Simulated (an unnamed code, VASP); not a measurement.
## Two plane-wave programs on BeZn3Se4

The input INCAR:

```
  ALGO = Normal
  EDIFF = 1E-7
  EDIFFG = -0.04
  ENCUT = 600
  GGA = PE
  IBRION = 2
  ISIF = 3
  ISMEAR = 0
  LASPH = T
  LCHARG = F
  LREAL = F
  LWAVE = F
  NELM = 80
  NSW = 90
  PREC = Accurate
  SIGMA = 0.1
```

Contents of KPOINTS:

```
k-points
0
Gamma
  4 4 4
```

The input POSCAR:

```
BeZn3Se4
1.0
   -2.7382175300      2.7382175300      5.4764350500
    2.7382175300     -2.7382175300      5.4764350500
    2.7382175300      2.7382175300     -5.4764350500
Be Zn Se
1 3 4
Direct
    0.0000000000      0.0000000000      0.0000000000
    0.7500000000      0.2500000000      0.5000000000
    0.5000000000      0.5000000000      0.0000000000
    0.2500000000      0.7500000000      0.5000000000
    0.8750000000      0.3750000000      0.0000000000
    0.6250000000      0.6250000000      0.5000000000
    0.3750000000      0.8750000000      0.0000000000
    0.1250000000      0.1250000000      0.5000000000
```

Input for the unnamed code:

```yaml
crystal:
  lattice:
    - [-2.73821753, 2.73821753, 5.47643505]
    - [2.73821753, -2.73821753, 5.47643505]
    - [2.73821753, 2.73821753, -5.47643505]
  atoms:
    - { symbol: Be, position: [0.0, 0.0, 0.0] }
    - { symbol: Zn, position: [0.75, 0.25, 0.5] }
    - { symbol: Zn, position: [0.5, 0.5, 0.0] }
    - { symbol: Zn, position: [0.25, 0.75, 0.5] }
    - { symbol: Se, position: [0.875, 0.375, 0.0] }
    - { symbol: Se, position: [0.625, 0.625, 0.5] }
    - { symbol: Se, position: [0.375, 0.875, 0.0] }
    - { symbol: Se, position: [0.125, 0.125, 0.5] }
basis:
  ecutwfc: 420
kpoints:
  mp_grid: { grid: [4, 4, 4] }
hamiltonian:
  xc: pbe
scf:
  occupations: { method: gaussian, width: 0.1 }
  lower_state_search: "off"
output:
  forces: true
  stress: true
  eigenvalues: true
relax:
  adjacent_minimum: "off"
  f_tol: 0.04
  max_steps: 70
  cell: { stress_tol: 0.4 }
```

Alike in both runs: task relaxation of cell and atoms; functional PBE; k mesh 4 × 4 × 4; occupations gaussian, width 0.1 eV; no spin polarisation.

|  | VASP | unnamed code |
| --- | --- | --- |
| version | VASP 6.6.1 | unnamed code |
| potentials or method | VASP PAW PBE potentials, release 64 (Be, Zn, Se) | scalar-relativistic, plane waves, PAW |
| plane-wave cutoff (eV) | 600 | 420 |
| valence electrons in the cell | 62 | 102 |

```csv
,VASP,unnamed code,unnamed code less VASP
"gap on the k mesh at the Fermi level, each at its own relaxed structure (eV)",1.73,1.75,+0.026
relaxed volume (Å³/atom),21.90,21.77,-0.123
relaxed length of the cell vector where the two differ most in proportion (Å),6.849,6.837,-0.0128
```

VASP's potentials hold 62 valence electrons a cell and the unnamed code's 102, so a difference there can come from the potentials and not from the codes.

Cost of the runs:

|  | unnamed code | VASP |
| --- | --- | --- |
| wall time | 83 s | not given |
| run on | 1 thread | 1 core |
| processor | AMD EPYC (Zen 3) | Intel Xeon Platinum 8488C (Sapphire Rapids) |
| launch command | `dft run input.yaml --threads 1 --pin off --max-ram 2560MiB --backend cpu --events-out ev --progress --plain --runs-dir out` | `mpirun -np 1 vasp_std > vasp.out` |

Each run was timed once on a host shared with other jobs, which can slow it. The unnamed code's time covers its whole relaxation, of 4 steps. The unnamed code was a development build. These times show the scale of the cost.
